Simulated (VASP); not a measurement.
Write the native input for VASP 6.6.1 that does the following.

| Property | Result |
| --- | --- |
| Task | single point |
| Functional | PBE |
| Potentials or basis | VASP PAW PBE potentials, release 64 (B, N) |
| Cutoff | 600 eV |
| k mesh | 8 × 6 × 8 |
| Occupations | gaussian, width 0.1 eV |
| Spin | no spin polarisation |
| Dipole correction | no |
| Further INCAR settings | ALGO = Normal; EDIFF = 1e-06; NBANDS = 16 |

The structure of BN lies in POSCAR:

```
BN
1.0
    2.5442563774      0.0000000000      0.0000000000
    0.0000000000      3.5981218750      0.0000000000
    0.0000000000      0.0000000000      2.5857122262
B N
2 2
Direct
    0.0000000000      0.0000000000      0.0000000000
    0.5000000000      0.5000000000      0.5000000000
    0.0000000000      0.2500000000      0.5000000000
    0.5000000000      0.7500000000      0.0000000000
```

One way to write it, as run:

INCAR

```
SYSTEM = BN
  ALGO = Normal
  EDIFF = 1E-6
  ENCUT = 600
  GGA = PE
  GGA_COMPAT = .FALSE.
  ISIF = 2
  ISMEAR = 0
  LASPH = .TRUE.
  LCHARG = .FALSE.
  LREAL = .FALSE.
  LWAVE = .FALSE.
  NBANDS = 16
  NELM = 120
  PREC = Accurate
  SIGMA = 0.1
```

KPOINTS

```
k-points
0
G
  8 6 8
  0 0 0
```

Potentials or basis: VASP PAW PBE potentials, release 64 (B, N).

The run is started by

```sh
$ cat potpaw_PBE.64/B/POTCAR potpaw_PBE.64/N/POTCAR > POTCAR
$ mpirun -np 1 vasp_std > vasp.out
```

Results of the run:

```yaml
Pressure: 2.3 GPa
Largest_force: 0.030 eV/Å
Band_gap_on_the_k_mesh: 4.30 eV
```

Caveat: the stress differs along the axes, from -7 to 8 GPa.

Run time: 38 s on 1 thread of Intel(R) Xeon(R) Processor (Emerald Rapids) (shared host), peak memory 0.16 GiB.
